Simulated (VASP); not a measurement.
# InP (F-43m) in VASP: single point with PBE

Aim: the single point of InP with PBE.

All numbers are computed with VASP 6.6.1; they aren't measurements. Logs are shortened: lines on timing, memory, paths and dates and some standing lists are left out, and cuts for length are marked.

## (1) The cell of the first run

It takes space group F-43m (No. 216, cubic). Conventional cell: a = 5.908 Å, b = 5.908 Å, c = 5.908 Å, α = 90.00°, β = 90.00°, γ = 90.00°. Within 3.4 Å of In (site symmetry -43m) lie 4 P at 2.56 Å. P (site symmetry -43m) has 4 In at 2.56 Å within 3.4 Å.

## (2) Single point, PBE

INCAR

```
SYSTEM = InP
  ALGO = Normal
  EDIFF = 1E-6
  ENCUT = 500
  GGA = PE
  GGA_COMPAT = .False.
  ISIF = 2
  ISMEAR = -1
  LASPH = .True.
  LCHARG = .False.
  LREAL = .False.
  LWAVE = .False.
  NBANDS = 46
  NELM = 120
  PREC = Accurate
  SIGMA = 0.01
```

KPOINTS

```
k-points
0
Gamma
  3 3 3
  0 0 0
```

POSCAR

```
InP
1.0
    5.9082634700      0.0000000000      0.0000000000
    0.0000000000      0.0000000000     -5.9082634700
    0.0000000000      5.9082634700      0.0000000000
In P
4 4
Direct
    0.0000000000      0.0000000000      0.0000000000
    0.0000000000      0.5000000000      0.5000000000
    0.5000000000      0.0000000000      0.5000000000
    0.5000000000      0.5000000000      0.0000000000
    0.2500000000      0.2500000000      0.2500000000
    0.2500000000      0.7500000000      0.7500000000
    0.7500000000      0.2500000000      0.7500000000
    0.7500000000      0.7500000000      0.2500000000
```

Potentials or basis: VASP PAW PBE potentials, release 64 (In_d, P).

Launch:

```bash
$ cat potpaw_PBE.64/In_d/POTCAR potpaw_PBE.64/P/POTCAR > POTCAR
$ mpirun -np 1 vasp_std > vasp.out
```

OUTCAR:

```text
SYSTEM = InP
   EDIFF = 1E-6
   ENCUT = 500
   GGA = PE
   ISIF = 2
   ISMEAR = -1
   LASPH = .True.
   LREAL = .False.
   NELM = 120
   PREC = Accurate

 ion  position               nearest neighbor table
   1  0.000  0.000  0.000-   5 2.56   6 2.56   7 2.56   8 2.56
   2  0.000  0.500  0.500-   5 2.56   6 2.56   7 2.56   8 2.56
   3  0.500  0.000  0.500-   5 2.56   6 2.56   7 2.56   8 2.56
   4  0.500  0.500  0.000-   5 2.56   6 2.56   7 2.56   8 2.56
   5  0.250  0.250  0.250-   1 2.56   2 2.56   3 2.56   4 2.56
   6  0.250  0.750  0.750-   1 2.56   2 2.56   3 2.56   4 2.56
   7  0.750  0.250  0.750-   1 2.56   2 2.56   3 2.56   4 2.56
   8  0.750  0.750  0.250-   1 2.56   2 2.56   3 2.56   4 2.56

  LATTYP: Found a simple cubic cell.
 ALAT       =     5.9082634700

  Lattice vectors:

 A1 = (   5.9082634700,   0.0000000000,   0.0000000000)
 A2 = (   0.0000000000,   0.0000000000,  -5.9082634700)
 A3 = (   0.0000000000,   5.9082634700,   0.0000000000)

Analysis of symmetry for initial positions (statically):
=====================================================================
 Subroutine PRICEL returns following result:

  LATTYP: Found a face centered cubic cell.
 ALAT       =     5.9082634700

  Lattice vectors:

 A1 = (   2.9541317350,   0.0000000000,   2.9541317350)
 A2 = (   2.9541317350,   2.9541317350,   0.0000000000)
 A3 = (   0.0000000000,   2.9541317350,   2.9541317350)

   4 primitive cells build up your supercell.

 Routine SETGRP: Setting up the symmetry group for a
 simple cubic supercell.

 Subroutine GETGRP returns: Found 24 space group operations
 (whereof 24 operations were pure point group operations)
 out of a pool of 48 trial point group operations.

The static configuration has the point symmetry T_d .

Analysis of symmetry for dynamics (positions and initial velocities):
=====================================================================
 Subroutine PRICEL returns following result:

  LATTYP: Found a face centered cubic cell.
 ALAT       =     5.9082634700

  Lattice vectors:

 A1 = (   2.9541317350,   0.0000000000,   2.9541317350)
 A2 = (   2.9541317350,   2.9541317350,   0.0000000000)
 A3 = (   0.0000000000,   2.9541317350,   2.9541317350)

   4 primitive cells build up your supercell.

 Routine SETGRP: Setting up the symmetry group for a
 simple cubic supercell.

 Subroutine GETGRP returns: Found 24 space group operations
 (whereof 24 operations were pure point group operations)
 out of a pool of 48 trial point group operations.

The dynamic configuration has the point symmetry T_d .

 Subroutine INISYM returns: Found 24 space group operations
 (whereof 24 operations are pure point group operations),
 and found     4 'primitive' translations

----------------------------------------------------------------------------------------

                                     Primitive cell

  volume of cell :      51.5608

  direct lattice vectors                    reciprocal lattice vectors
     2.954131735  0.000000000  2.954131735     0.169254470 -0.169254470  0.169254470
     2.954131735  2.954131735  0.000000000     0.169254470  0.169254470 -0.169254470
     0.000000000  2.954131735  2.954131735    -0.169254470  0.169254470  0.169254470

  length of vectors
     4.177773165  4.177773165  4.177773165     0.293157341  0.293157341  0.293157341

  position of ions in fractional coordinates (direct lattice)
     0.000000000  0.000000000  0.000000000
     0.750000000  0.750000000  0.750000000

  ion indices of the primitive-cell ions
   primitive index   ion index
                 1           1
                 2           5

----------------------------------------------------------------------------------------

 KPOINTS: k-points

Automatic generation of k-mesh.
 Grid dimensions read from file:
 generate k-points for:    3    3    3

 Generating k-lattice:

  Cartesian coordinates                     Fractional coordinates (reciprocal lattice)
     0.056418157  0.000000000  0.000000000     0.333333333  0.000000000  0.000000000
     0.000000000  0.000000000 -0.056418157     0.000000000  0.333333333  0.000000000
     0.000000000  0.056418157  0.000000000     0.000000000  0.000000000  0.333333333

  Length of vectors
     0.056418157  0.056418157  0.056418157

  Shift w.r.t. Gamma in fractional coordinates (k-lattice)
     0.000000000  0.000000000  0.000000000

 Subroutine IBZKPT returns following result:
 ===========================================

 Found      4 irreducible k-points:

 Following reciprocal coordinates:
            Coordinates               Weight
  0.000000  0.000000  0.000000      1.000000
  0.333333  0.000000  0.000000      6.000000
  0.333333  0.333333  0.000000     12.000000
  0.333333  0.333333  0.333333      8.000000
   k-points           NKPTS =      4   k-points in BZ     NKDIM =      4   number of bands    NBANDS=     46
   number of dos      NEDOS =    301   number of ions     NIONS =      8
   total plane-waves  NPLWV = 110592
   dimension x,y,z NGX =    48 NGY =   48 NGZ =   48
   dimension x,y,z NGXF=    96 NGYF=   96 NGZF=   96
   ions per type =               4   4
   NGX,Y,Z   is equivalent  to a cutoff of  13.51, 13.51, 13.51 a.u.
   NGXF,Y,Z  is equivalent  to a cutoff of  27.01, 27.01, 27.01 a.u.
 SYSTEM =  InP
   PREC   = accura    normal or accurate (medium, high low for compatibility)
   ISTART =      0    job   : 0-new  1-cont  2-samecut
   ICHARG =      2    charge: 1-file 2-atom 10-const
   ISPIN  =      1    spin polarized calculation?
   LNONCOLLINEAR =      F non collinear calculations
   LSORBIT =      F    spin-orbit coupling
   LASPH  =      T    aspherical Exc in radial PAW
   ENCUT  =  500.0 eV  36.75 Ry    6.06 a.u.  10.77 10.77 10.77*2*pi/ulx,y,z
   NELM   =    120;   NELMIN=  2; NELMDL= -5     # of ELM steps
   EDIFF  = 0.1E-05   stopping-criterion for ELM
   LREAL  =      F    real-space projection
   EDIFFG = 0.1E-04   stopping-criterion for IOM
   NSW    =      0    number of steps for IOM
   IBRION =     -1    ionic relax: 0-MD 1-quasi-New 2-CG
   NFREE  =      0    steps in history (QN), initial steepest desc. (CG)
   ISIF   =      2    stress and relaxation
   ISYM   =      2    0-nonsym 1-usesym 2-fastsym
   POTIM  = 0.5000    time-step for ionic-motion
   TEBEG  =    0.0;   TEEND  =   0.0 temperature during run
   PSTRESS=    0.0 pullay stress
   NELECT =      72.0000    total number of electrons
   NUPDOWN=      -1.0000    fix difference up-down
   EMIN   =  10.00;   EMAX   =-10.00  energy-range for DOS
   EFERMI =   0.00;   METHOD = LEGACY
   ISMEAR =    -1;   SIGMA  =   0.01  broadening in eV -4-tet -1-fermi 0-gaus
   EFERMI_NEDOS =   21; number of points for ismear=-14 and -15
   IALGO  =     38    algorithm
   IMIX   =      4    mixing-type and parameters
     AMIX     =   0.40;   BMIX     =  1.00
     AMIX_MAG =   1.60;   BMIX_MAG =  1.00
  volume/ion in A,a.u.               =      25.78       173.97
  Fermi-wavevector in a.u.,A,eV,Ry     =   1.152725  2.178335 18.079089  1.328776
  Thomas-Fermi vector in A             =   2.289374
   LORBIT       =      0    0 simple, 1 ext, 2 COOP (PROOUT), +10 PAW based schemes
   GGA     = PE    functional components
   LHFCALC =     F    Hartree Fock is set to
   AEXX    =    0.0000 exact exchange contribution
   IVDW    =     0    specifies the selected vdW correction
   LEPSILON=     F    determine dielectric tensor
   LRPA    =     F    only Hartree local field effects (RPA)
 non-spin polarized calculation
  energy-cutoff  :      500.00
  volume of cell :      206.24
 maximum number of plane-waves:      5257
 NGX is ok and might be reduce to    48

 number of electron      71.9999993 magnetization

 Free energy of the ion-electron system (eV)
  ---------------------------------------------------
  ext. energy  EPLUGINS =         0.00000000
  ---------------------------------------------------
  free energy    TOTEN  =       -33.54393611 eV

  energy without entropy =      -33.54393611  energy(sigma->0) =      -33.54393611

 E-fermi :   5.1750     XC(G=0):  -9.1729

 val. band max:        4.9366153583   @ k =   0.0000   0.0000   0.0000
 cond. band min:       5.5144905819   @ k =   0.0000   0.0000   0.0000
 fundamental gap:      0.5778752236
 Fermi energy:         5.1749839890

 k-point     1 :       0.0000    0.0000    0.0000
  band No.  band energies     occupation
      1      -9.3832      2.00000
      2      -9.3832      2.00000
      3      -9.3832      2.00000
      4      -9.2132      2.00000
      5      -9.2132      2.00000
      6      -9.2132      2.00000
[... 38 lines left out ...]
     45       9.0228      0.00000
     46       9.0228      0.00000

 k-point     2 :       0.3333    0.0000    0.0000
  band No.  band energies     occupation
      1      -9.3607      2.00000
      2      -9.3607      2.00000
      3      -9.3462      2.00000
      4      -9.2625      2.00000
      5      -9.1900      2.00000
      6      -9.1900      2.00000
[... 38 lines left out ...]
     45      10.1880      0.00000
     46      10.1880      0.00000

 k-point     3 :       0.3333    0.3333    0.0000
  band No.  band energies     occupation
      1      -9.3436      2.00000
      2      -9.3336      2.00000
      3      -9.3336      2.00000
      4      -9.2784      2.00000
      5      -9.1883      2.00000
      6      -9.1830      2.00000
[... 38 lines left out ...]
     45       9.9536      0.00000
     46      10.0025      0.00000

 k-point     4 :       0.3333    0.3333    0.3333
  band No.  band energies     occupation
      1      -9.3285      2.00000
      2      -9.3285      2.00000
      3      -9.3285      2.00000
      4      -9.2954      2.00000
      5      -9.1835      2.00000
      6      -9.1835      2.00000
[... 38 lines left out ...]
     45       9.7910      0.00000
     46      10.6263      0.00000

------------------------ aborting loop because EDIFF is reached ----------------------------------------

  FORCE on cell =-STRESS in cart. coord.  units (eV):
  Direction    XX          YY          ZZ          XY          YZ          ZX
  --------------------------------------------------------------------------------------
  -------------------------------------------------------------------------------------
  Total        2.0086033      2.0086033      2.0086033      0.0000000      0.0000000     -0.0000000
  in kB       15.6036139     15.6036139     15.6036139      0.0000000      0.0000000     -0.0000000
  external PRESSURE =      15.6036139 kB  Pullay stress =       0.0000000 kB

 VOLUME and BASIS-vectors are now :
 -----------------------------------------------------------------------------
  energy-cutoff  :      500.00
  volume of cell :      206.24
      direct lattice vectors                 reciprocal lattice vectors
     5.908263470  0.000000000  0.000000000     0.169254470  0.000000000  0.000000000
     0.000000000  0.000000000 -5.908263470     0.000000000  0.000000000 -0.169254470
     0.000000000  5.908263470  0.000000000     0.000000000  0.169254470  0.000000000

 POSITION                                       TOTAL-FORCE (eV/Angst)
 -----------------------------------------------------------------------------------
      0.00000      0.00000      0.00000        -0.000000     -0.000000     -0.000000
      0.00000      2.95413     -2.95413        -0.000000     -0.000000     -0.000000
      2.95413      2.95413      0.00000        -0.000000     -0.000000      0.000000
      2.95413      0.00000     -2.95413        -0.000000      0.000000     -0.000000
      1.47707      1.47707     -1.47707         0.000000      0.000000     -0.000000
      1.47707      4.43120     -4.43120         0.000000      0.000000     -0.000000
      4.43120      4.43120     -1.47707         0.000000      0.000000     -0.000000
      4.43120      1.47707     -4.43120         0.000000      0.000000      0.000000
 -----------------------------------------------------------------------------------
    total drift:                                0.000000     -0.000000     -0.000000

  FREE ENERGIE OF THE ION-ELECTRON SYSTEM (eV)
  ---------------------------------------------------
  free  energy   TOTEN  =       -33.5439361139 eV

  energy  without entropy=      -33.5439361139  energy(sigma->0) =      -33.54393611
```

Run time: 50 s. Hardware: 1 thread of Intel Xeon (Emerald Rapids), shared host; peak memory 0.31 GiB.

Results:

```
Free energy            : -33.5439 eV
Pressure               : 1.6 GPa
Band gap on the k mesh : 0.58 eV
```

Caveat: semilocal functionals underestimate gaps, and a narrow one can read as zero; spin-orbit coupling is left out, which moves the levels of the heavy elements.
